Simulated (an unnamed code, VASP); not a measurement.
# HfS2 in VASP and in the unnamed code

Contents of POSCAR:

```
HfS2
1.0
    3.5939929989      0.0000000000      0.0000000000
   -1.7969964994      3.1124892381      0.0000000000
    0.0000000000      0.0000000000      5.9077499414
Hf S
1 2
Direct
    0.0000000000      0.0000000000      0.0000000000
    0.3333333333      0.6666666667      0.2461223942
    0.6666666667      0.3333333333      0.7538776058
```

The input INCAR.step1:

```
SYSTEM = HfS2
PREC = Accurate
ENCUT = 550
ISMEAR = -1
SIGMA = 0.02
LREAL = .False.
LASPH = .True.
NELM = 200
LNONCOLLINEAR = .True.
MAGMOM = 0 0 0 0 0 0 0 0 0
LSORBIT = .True.
GGA_COMPAT = .False.
LMAXMIX = 4
NBANDS = 35
GGA = PE
ALGO = Normal
EDIFF = 1E-5
LWAVE = .True.
LCHARG = .False.
```

Contents of INCAR.step2:

```
SYSTEM = HfS2
PREC = Accurate
ENCUT = 550
EDIFF = 1E-6
ISMEAR = -1
SIGMA = 0.02
LREAL = .False.
LASPH = .True.
NELM = 200
ALGO = Normal
ISIF = 2
LWAVE = .False.
LCHARG = .False.
LNONCOLLINEAR = .True.
MAGMOM = 0 0 0 0 0 0 0 0 0
LORBIT = 11
LSORBIT = .True.
GGA_COMPAT = .False.
LORBMOM = .True.
LMAXMIX = 4
METAGGA = R2SCAN
LMIXTAU = .True.
NBANDS = 35
ISTART = 1
```

Contents of KPOINTS:

```
Automatic mesh
0
Gamma
  12 12 4
  0 0 0
```

Input for the unnamed code:

```yaml
crystal:
  lattice:
    - [3.5939929989, 0.0, 0.0]
    - [-1.7969964994, 3.1124892381, 0.0]
    - [0.0, 0.0, 5.9077499414]
  atoms:
    - { symbol: Hf, position: [0.0, 0.0, 0.0] }
    - { symbol: S, position: [0.3333333333, 0.6666666667, 0.2461223942] }
    - { symbol: S, position: [0.6666666667, 0.3333333333, 0.7538776058] }
kpoints:
  mp_grid: { grid: [12, 12, 4] }
  band_path:
    path:
      - [0.0, 0.0, 0.0]
      - [0.5, 0.0, 0.0]
      - [0.3333333333, 0.3333333333, 0.0]
      - [0.0, 0.0, 0.5]
      - [0.5, 0.0, 0.5]
      - [0.3333333333, 0.3333333333, 0.5]
      - [0.0, 0.25, 0.25]
      - [-0.104167, 0.052083, 0.0]
      - [0.0, 0.5, 0.5]
    npoints: 1
hamiltonian:
  xc: r2scan
scf:
  occupations: { method: fermi_dirac, width: 0.02 }
  n_extra_bands: 8
magnetization:
  noncollinear: true
  spin_orbit: true
output:
  forces: true
  stress: true
  eigenvalues: true
  write_density: true
  write_potential: true
  elf: true
  volumetric_format: npy
```

Change from the starting cell: epitaxial_xy strain -1.0%.

Alike in both runs: task single point; functional r2SCAN; k mesh 12 × 12 × 4; occupations fermi-dirac, width 0.02 eV; non-collinear spin, spin-orbit coupling.

```csv
,VASP,unnamed code
version,VASP 6.6.1,unnamed code
potentials or method,"VASP PAW PBE potentials, release 64 (Hf_pv, S)","plane waves, PAW"
plane-wave cutoff (eV),550,500
valence electrons in the cell,22,38
```

```csv
,VASP,unnamed code,unnamed code less VASP
pressure (GPa),1.5,2.1,+0.58
"traceless stress, the component that is largest in VASP (GPa)",-1.14,-1.20,-0.060
rms of the force components (eV/Å),0.056,0.024,-0.0326
```

VASP's potentials were made for PBE, not for r2SCAN. Atom by atom the forces differ by 0.033 eV/Å (rms over components). VASP's potentials hold 22 valence electrons a cell and the unnamed code's 38, so a difference there can come from the potentials and not from the codes.

Cost of the runs:

- unnamed code: 13 s of wall time on 1 NVIDIA H100 GPU, with 2 threads of an AMD EPYC 7R13 (Zen 3).

Each run was timed once on a host shared with other jobs, which can slow it. A time includes anything else that the run computed. The unnamed code was a development build.
